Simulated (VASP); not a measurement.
A run of VASP 6.6.1:

Contents of INCAR:

```
ALGO = Normal
DIPOL = 0.5 0.5 0.305
EDIFF = 1E-6
ENCUT = 400
GGA_COMPAT = F
IDIPOL = 3
ISIF = 2
ISMEAR = 0
LASPH = T
LCHARG = F
LDIPOL = T
LREAL = F
LWAVE = F
NBANDS = 25
NELM = 120
NELMDL = -8
PREC = Accurate
SIGMA = 0.1
```

KPOINTS

```
k-points
0
Gamma
  9 9 1
```

The input POSCAR:

```
Ti
1.0
    2.8293575038      0.0000000000      0.0000000000
    0.0000000000      2.8293575038      0.0000000000
    0.0000000000      0.0000000000     19.2350534438
Ti
3
Direct
    0.5000000000      0.5000000000      0.2079536723
    0.0000000000      0.0000000000      0.3050337065
    0.5000000000      0.5000000000      0.4021331922
```

Potentials or basis: VASP PAW LDA potentials, release 64 (Ti_sv).

Run with:

```sh
$ cat potpaw_LDA.64/Ti_sv/POTCAR > POTCAR
$ mpirun -np 1 vasp_std > vasp.out
```

Hardware: 1 thread of Intel Xeon 8481C (shared host).

Problem. How long does it take, and how much memory?

Solution. Wall time 71 s on 1 thread of Intel Xeon 8481C, on a shared host, peak memory 0.17 GiB. Counts: scf iterations 29, k points 15.
